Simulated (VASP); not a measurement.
A run of VASP 6.6.1 is set up as follows.

INCAR

```
SYSTEM = TePtS
  PREC = Accurate
  ENCUT = 520
  EDIFF = 1E-7
  ISMEAR = 0
  SIGMA = 0.01
  LREAL = .False.
  LASPH = .True.
  NELM = 100
  ALGO = Normal
  ISIF = 2
  LWAVE = .False.
  LCHARG = .True.
  LDIPOL = .True.
  IDIPOL = 3
  DIPOL = 0.5 0.5 0.299
  LELF = .True.
  LVHAR = .True.
  LVACPOTAV = .True.
  NBANDS = 18
```

KPOINTS

```
Automatic mesh
0
Gamma
  12 12 1
  0 0 0
```

File POSCAR:

```
TePtS
1.0
    3.7733890957      0.0000000000      0.0000000000
   -1.8866945479      3.2678508152      0.0000000000
    0.0000000000      0.0000000000     30.1057745008
Pt S Te
1 1 1
Direct
    0.0000000000      0.0000000000      0.3015163018
    0.3333333333      0.6666666667      0.3415035443
    0.6666666667      0.3333333333      0.2538180678
```

Potentials or basis: VASP PAW LDA potentials, release 64 (Pt, S, Te).

Run with:

```sh
$ cat potpaw_LDA.64/Pt/POTCAR potpaw_LDA.64/S/POTCAR potpaw_LDA.64/Te/POTCAR > POTCAR
$ mpirun -np 1 vasp_std > vasp.out
```

(1) Estimate the band gap on the k mesh.

(2) What does it give for the largest force?

Answers

(1) 0.91 eV, indirect (least direct gap 1.32 eV).

(2) 0.570 eV/Å.

Caveat: spin-orbit coupling is left out, which moves the levels of the heavy elements.

The LDA single point behind this (3 atoms in its input) took 3.6 min (wall time) on one MPI rank of Intel Xeon 6975P-C. The host was shared, so the time is rough.
